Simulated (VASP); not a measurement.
# K2S (Fm-3m) in VASP: single point with PBE

Aim: the single point of K2S with PBE.

All numbers are computed with VASP 6.6.1; they aren't measurements. Logs are shortened: lines on timing, memory, paths and dates and some standing lists are left out, and cuts for length are marked.

## Step 1: The cell of the first run

It takes space group Fm-3m (No. 225, cubic). The conventional cell has a = 8.140 Å, b = 8.140 Å, c = 8.140 Å, α = 90.00°, β = 90.00°, γ = 90.00°. Within 4.6 Å of K (site symmetry -43m) lie 4 S at 3.52 Å and 6 K at 4.07 Å. S (site symmetry m-3m) has 8 K at 3.52 Å within 4.6 Å.

## Step 2: Single point, PBE (Te replaced by S, lengths x 0.964, strained)

The input, INCAR:

```
SYSTEM = K2S
PREC     = Accurate       ! precision mode
ENCUT    = 500            ! plane-wave cutoff, eV
EDIFF    = 1E-6           ! SCF threshold, eV
ISMEAR   = 0              ! smearing method
SIGMA    = 0.1            ! smearing width, eV
LREAL    = .False.        ! projectors in reciprocal space
LASPH    = .True.         ! aspherical terms in the spheres
NELM     = 120            ! most SCF steps
ALGO     = Normal         ! electronic algorithm
ISIF     = 2              ! what is computed and relaxed
LWAVE    = .False.        ! write WAVECAR
LCHARG   = .False.        ! write CHGCAR
GGA      = PE             ! functional
NBANDS   = 19             ! bands
GGA_COMPAT= .False.
```

The input, KPOINTS:

```
Automatic mesh
0
Gamma
  4 4 4
  0 0 0
```

The input, POSCAR:

```
K2S
1.0
    0.0000000000      4.0699834644      4.0699834644
    4.0699834644      0.0000000000      4.0699834644
    4.0699834644      4.0699834644      0.0000000000
K S
2 1
Direct
    0.2500000000      0.2500000000      0.2500000000
    0.7500000000      0.7500000000      0.7500000000
    0.0000000000      0.0000000000      0.0000000000
```

Potentials or basis: VASP PAW PBE potentials, release 64 (K_sv, S).

Launch:

```sh
cat potpaw_PBE.64/K_sv/POTCAR potpaw_PBE.64/S/POTCAR > POTCAR
mpirun -np 1 vasp_std > vasp.out
```

OUTCAR:

```text
SYSTEM = K2S
   PREC = Accurate
   ENCUT = 500
   EDIFF = 1E-6
   ISMEAR = 0
   LREAL = .False.
   LASPH = .True.
   NELM = 120
   ISIF = 2
   GGA = PE

 ion  position               nearest neighbor table
   1  0.250  0.250  0.250-
   2  0.750  0.750  0.750-
   3  0.000  0.000  0.000-

  LATTYP: Found a face centered cubic cell.
 ALAT       =     8.1399669288

  Lattice vectors:

 A1 = (   0.0000000000,   4.0699834644,   4.0699834644)
 A2 = (   4.0699834644,   0.0000000000,   4.0699834644)
 A3 = (   4.0699834644,   4.0699834644,   0.0000000000)

Analysis of symmetry for initial positions (statically):
=====================================================================
 Subroutine PRICEL returns:
 Original cell was already a primitive cell.

 Routine SETGRP: Setting up the symmetry group for a
 face centered cubic supercell.

 Subroutine GETGRP returns: Found 48 space group operations
 (whereof 48 operations were pure point group operations)
 out of a pool of 48 trial point group operations.

The static configuration has the point symmetry O_h .

Analysis of symmetry for dynamics (positions and initial velocities):
=====================================================================
 Subroutine PRICEL returns:
 Original cell was already a primitive cell.

 Routine SETGRP: Setting up the symmetry group for a
 face centered cubic supercell.

 Subroutine GETGRP returns: Found 48 space group operations
 (whereof 48 operations were pure point group operations)
 out of a pool of 48 trial point group operations.

The dynamic configuration has the point symmetry O_h .

 Subroutine INISYM returns: Found 48 space group operations
 (whereof 48 operations are pure point group operations),
 and found     1 'primitive' translations

----------------------------------------------------------------------------------------

                                     Primitive cell

  volume of cell :     134.8366

  direct lattice vectors                    reciprocal lattice vectors
     0.000000000  4.069983464  4.069983464    -0.122850622  0.122850622  0.122850622
     4.069983464  0.000000000  4.069983464     0.122850622 -0.122850622  0.122850622
     4.069983464  4.069983464  0.000000000     0.122850622  0.122850622 -0.122850622

  length of vectors
     5.755825814  5.755825814  5.755825814     0.212783519  0.212783519  0.212783519

  position of ions in fractional coordinates (direct lattice)
     0.250000000  0.250000000  0.250000000
     0.750000000  0.750000000  0.750000000
     0.000000000  0.000000000  0.000000000

  ion indices of the primitive-cell ions
   primitive index   ion index
                 1           1
                 2           2
                 3           3

----------------------------------------------------------------------------------------

 KPOINTS: Automatic mesh

Automatic generation of k-mesh.
 Grid dimensions read from file:
 generate k-points for:    4    4    4

 Generating k-lattice:

  Cartesian coordinates                     Fractional coordinates (reciprocal lattice)
    -0.030712655  0.030712655  0.030712655     0.250000000  0.000000000  0.000000000
     0.030712655 -0.030712655  0.030712655     0.000000000  0.250000000  0.000000000
     0.030712655  0.030712655 -0.030712655     0.000000000  0.000000000  0.250000000

  Length of vectors
     0.053195880  0.053195880  0.053195880

  Shift w.r.t. Gamma in fractional coordinates (k-lattice)
     0.000000000  0.000000000  0.000000000

 Subroutine IBZKPT returns following result:
 ===========================================

 Found      8 irreducible k-points:

 Following reciprocal coordinates:
            Coordinates               Weight
  0.000000  0.000000  0.000000      1.000000
  0.250000  0.000000  0.000000      8.000000
  0.500000  0.000000  0.000000      4.000000
  0.250000  0.250000  0.000000      6.000000
  0.500000  0.250000  0.000000     24.000000
 -0.250000  0.250000  0.000000     12.000000
  0.500000  0.500000  0.000000      3.000000
 -0.250000  0.500000  0.250000      6.000000
   k-points           NKPTS =      8   k-points in BZ     NKDIM =      8   number of bands    NBANDS=     19
   number of dos      NEDOS =    301   number of ions     NIONS =      3
   total plane-waves  NPLWV =  74088
   dimension x,y,z NGX =    42 NGY =   42 NGZ =   42
   dimension x,y,z NGXF=    84 NGYF=   84 NGZF=   84
   ions per type =               2   1
   NGX,Y,Z   is equivalent  to a cutoff of  12.13, 12.13, 12.13 a.u.
   NGXF,Y,Z  is equivalent  to a cutoff of  24.26, 24.26, 24.26 a.u.
 SYSTEM =  K2S
   PREC   = accura    normal or accurate (medium, high low for compatibility)
   ISTART =      0    job   : 0-new  1-cont  2-samecut
   ICHARG =      2    charge: 1-file 2-atom 10-const
   ISPIN  =      1    spin polarized calculation?
   LNONCOLLINEAR =      F non collinear calculations
   LSORBIT =      F    spin-orbit coupling
   LASPH  =      T    aspherical Exc in radial PAW
   ENCUT  =  500.0 eV  36.75 Ry    6.06 a.u.  10.49 10.49 10.49*2*pi/ulx,y,z
   NELM   =    120;   NELMIN=  2; NELMDL= -5     # of ELM steps
   EDIFF  = 0.1E-05   stopping-criterion for ELM
   LREAL  =      F    real-space projection
   EDIFFG = 0.1E-04   stopping-criterion for IOM
   NSW    =      0    number of steps for IOM
   IBRION =     -1    ionic relax: 0-MD 1-quasi-New 2-CG
   NFREE  =      0    steps in history (QN), initial steepest desc. (CG)
   ISIF   =      2    stress and relaxation
   ISYM   =      2    0-nonsym 1-usesym 2-fastsym
   POTIM  = 0.5000    time-step for ionic-motion
   TEBEG  =    0.0;   TEEND  =   0.0 temperature during run
   PSTRESS=    0.0 pullay stress
   NELECT =      24.0000    total number of electrons
   NUPDOWN=      -1.0000    fix difference up-down
   EMIN   =  10.00;   EMAX   =-10.00  energy-range for DOS
   EFERMI =   0.00;   METHOD = LEGACY
   ISMEAR =     0;   SIGMA  =   0.10  broadening in eV -4-tet -1-fermi 0-gaus
   EFERMI_NEDOS =   21; number of points for ismear=-14 and -15
   IALGO  =     38    algorithm
   IMIX   =      4    mixing-type and parameters
     AMIX     =   0.40;   BMIX     =  1.00
     AMIX_MAG =   1.60;   BMIX_MAG =  1.00
  volume/ion in A,a.u.               =      44.95       303.31
  Fermi-wavevector in a.u.,A,eV,Ry     =   0.920893  1.740236 11.538343  0.848044
  Thomas-Fermi vector in A             =   2.046249
   LORBIT       =      0    0 simple, 1 ext, 2 COOP (PROOUT), +10 PAW based schemes
   GGA     = PE    functional components
   LHFCALC =     F    Hartree Fock is set to
   AEXX    =    0.0000 exact exchange contribution
   IVDW    =     0    specifies the selected vdW correction
   LEPSILON=     F    determine dielectric tensor
   LRPA    =     F    only Hartree local field effects (RPA)
 non-spin polarized calculation
 Gauss-broadening in eV      SIGMA  =   0.10
  energy-cutoff  :      500.00
  volume of cell :      134.84
 maximum number of plane-waves:      3479
 NGX is ok and might be reduce to    42
   NGX = 21   NGY = 21   NGZ = 21

 number of electron      23.9999994 magnetization

 Free energy of the ion-electron system (eV)
  ---------------------------------------------------
  ext. energy  EPLUGINS =         0.00000000
  ---------------------------------------------------
  free energy    TOTEN  =        -9.09877988 eV

  energy without entropy =       -9.09877988  energy(sigma->0) =       -9.09877988

 E-fermi :  -0.5713     XC(G=0):  -6.3656

 val. band max:       -1.0744561078   @ k =   0.5000   0.0000   0.0000
 cond. band min:       0.6211392166   @ k =   0.0000   0.0000   0.0000
 fundamental gap:      1.6955953244
 Fermi energy:        -0.5713446839

 k-point     1 :       0.0000    0.0000    0.0000
  band No.  band energies     occupation
      1     -30.9619      2.00000
      2     -30.9367      2.00000
      3     -14.4827      2.00000
      4     -14.4827      2.00000
      5     -14.4827      2.00000
      6     -14.3795      2.00000
[... 11 lines left out ...]
     18       5.4182      0.00000
     19       5.9533      0.00000

 k-point     2 :       0.2500    0.0000    0.0000
  band No.  band energies     occupation
      1     -30.9581      2.00000
      2     -30.9403      2.00000
      3     -14.4732      2.00000
      4     -14.4686      2.00000
      5     -14.4686      2.00000
      6     -14.4043      2.00000
[... 11 lines left out ...]
     18       5.7828      0.00000
     19       5.7848      0.00000

 k-point     3 :       0.5000    0.0000    0.0000
  band No.  band energies     occupation
      1     -30.9491      2.00000
      2     -30.9491      2.00000
      3     -14.4537      2.00000
      4     -14.4386      2.00000
      5     -14.4342      2.00000
      6     -14.4342      2.00000
[... 11 lines left out ...]
     18       5.7427      0.00000
     19       5.8721      0.00000

 k-point     4 :       0.2500    0.2500    0.0000
  band No.  band energies     occupation
      1     -30.9576      2.00000
      2     -30.9408      2.00000
      3     -14.4930      2.00000
      4     -14.4930      2.00000
      5     -14.4606      2.00000
      6     -14.4187      2.00000
[... 11 lines left out ...]
     18       5.4792      0.00000
     19       5.5642      0.00000

 k-point     5 :       0.5000    0.2500    0.0000
  band No.  band energies     occupation
      1     -30.9520      2.00000
      2     -30.9461      2.00000
      3     -14.5094      2.00000
      4     -14.4859      2.00000
      5     -14.4824      2.00000
      6     -14.3881      2.00000
[... 11 lines left out ...]
     18       5.3381      0.00000
     19       5.9419      0.00000

 k-point     6 :      -0.2500    0.2500    0.0000
  band No.  band energies     occupation
      1     -30.9533      2.00000
      2     -30.9449      2.00000
      3     -14.5081      2.00000
      4     -14.4533      2.00000
      5     -14.4416      2.00000
      6     -14.4293      2.00000
[... 11 lines left out ...]
     18       5.3244      0.00000
     19       6.1346      0.00000

 k-point     7 :       0.5000    0.5000    0.0000
  band No.  band energies     occupation
      1     -30.9532      2.00000
      2     -30.9449      2.00000
      3     -14.5393      2.00000
      4     -14.5032      2.00000
      5     -14.5032      2.00000
      6     -14.3658      2.00000
[... 11 lines left out ...]
     18       5.4613      0.00000
     19       5.4613      0.00000

 k-point     8 :      -0.2500    0.5000    0.2500
  band No.  band energies     occupation
      1     -30.9490      2.00000
      2     -30.9490      2.00000
      3     -14.5300      2.00000
      4     -14.5127      2.00000
      5     -14.4352      2.00000
      6     -14.4352      2.00000
[... 11 lines left out ...]
     18       5.3207      0.00000
     19       5.4319      0.00000

------------------------ aborting loop because EDIFF is reached ----------------------------------------

  FORCE on cell =-STRESS in cart. coord.  units (eV):
  Direction    XX          YY          ZZ          XY          YZ          ZX
  --------------------------------------------------------------------------------------
  -------------------------------------------------------------------------------------
  Total       -2.2733094     -2.2733094     -2.2733094      0.0000000     -0.0000000     -0.0000000
  in kB      -27.0122768    -27.0122768    -27.0122768      0.0000000     -0.0000000     -0.0000000
  external PRESSURE =     -27.0122768 kB  Pullay stress =       0.0000000 kB

 VOLUME and BASIS-vectors are now :
 -----------------------------------------------------------------------------
  energy-cutoff  :      500.00
  volume of cell :      134.84
      direct lattice vectors                 reciprocal lattice vectors
     0.000000000  4.069983464  4.069983464    -0.122850622  0.122850622  0.122850622
     4.069983464  0.000000000  4.069983464     0.122850622 -0.122850622  0.122850622
     4.069983464  4.069983464  0.000000000     0.122850622  0.122850622 -0.122850622

 POSITION                                       TOTAL-FORCE (eV/Angst)
 -----------------------------------------------------------------------------------
      2.03499      2.03499      2.03499         0.000000      0.000000      0.000000
      6.10498      6.10498      6.10498        -0.000000     -0.000000     -0.000000
      0.00000      0.00000      0.00000         0.000000     -0.000000     -0.000000
 -----------------------------------------------------------------------------------
    total drift:                               -0.000000     -0.000000     -0.000000

  FREE ENERGIE OF THE ION-ELECTRON SYSTEM (eV)
  ---------------------------------------------------
  free  energy   TOTEN  =        -9.0987798841 eV

  energy  without entropy=       -9.0987798841  energy(sigma->0) =       -9.09877988
```

Run time: 25 s. Hardware: 1 thread of Intel Xeon Platinum 8259CL at 2.50GHz (Skylake/Cascade Lake), shared host; peak memory 0.24 GiB.

Results:

```yaml
Free_energy: -9.0988 eV
Pressure: -2.7 GPa
Band_gap_on_the_k_mesh: 1.70 eV (least direct gap 1.73 eV)
```

Levels at points of the mesh, in eV from the valence-band top:
| k point | band 10 | band 11 | band 12 | band 13 | band 14 | band 15 |
| --- | --- | --- | --- | --- | --- | --- |
| (0.00, 0.00, 0.00) | -0.04 | -0.04 | -0.04 | 1.70 | 5.24 | 5.24 |
| (0.50, 0.00, 0.00) | -0.49 | 0.00 | 0.00 | 3.79 | 4.05 | 5.28 |
| (0.50, 0.50, 0.00) | -0.53 | -0.01 | -0.01 | 3.28 | 4.63 | 5.16 |

Caveat: the cell differs from its parent crystal (Te replaced by S, lengths x 0.964, strained). A k mesh can miss the band edges.
